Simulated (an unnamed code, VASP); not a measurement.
**Two plane-wave programs on Sn3Ge2**

```
Sn Ge
1.0
     2.42922   -2.18238    0.00405
     2.42922    2.18238    0.00405
    -2.06908    0.00000   11.63146
Sn Ge
3 2
Cartesian
  0.0000 0.0000 0.0000
  0.3119 0.0000 8.9364
  2.4775 0.0000 2.7032
  2.6192 0.0000 6.6618
  0.1702 0.0000 4.9778
```

Alike in both runs: functional PBE; k mesh 6 × 6 × 2; occupations gaussian, width 0.1 eV; no spin polarisation.

The unnamed code relaxed the structure, and its values are those at the end. VASP's run is a single point on that final structure, the one shown.

|  | VASP | unnamed code |
| --- | --- | --- |
| version | VASP 6.6.1 | unnamed code |
| potentials or method | VASP PAW PBE potentials, release 64 (Sn_d, Ge_d) | scalar-relativistic, plane waves, PAW |
| plane-wave cutoff (eV) | 520 | 420 |
| valence electrons in the cell | 70 | 70 |

|  | VASP | unnamed code | unnamed code less VASP |
| --- | --- | --- | --- |
| gap on the k mesh at the Fermi level (eV) | none | none | - |
| pressure (GPa) | -0.2 | -0.2 | +0.05 |
| rms of the force components (eV/Å) | 0.014 | 0.015 | +0.0010 |

A gap of «none» marks a metal or a gap that the smearing closes. With one functional, cell and mesh, what is left measures potentials, basis and numerics.

Time and hardware:

|  | unnamed code | VASP |
| --- | --- | --- |
| wall time | 73 s | not given |
| run on | 1 thread | 1 core |
| processor | AMD EPYC 7R43 (Zen 3) | Intel Xeon Platinum 8488C (Sapphire Rapids) |
| launch command | `dft run input.yaml --threads 1 --pin off --max-ram 2560MiB --backend cpu --events-out ev --progress --plain --runs-dir out` | `mpirun -np 1 vasp_std > vasp.out` |

Each time is that of a single run on a host shared with other jobs, which can slow it. The unnamed code's time covers its whole relaxation, of 7 steps. The unnamed code was a development build. These times show the scale of the cost.
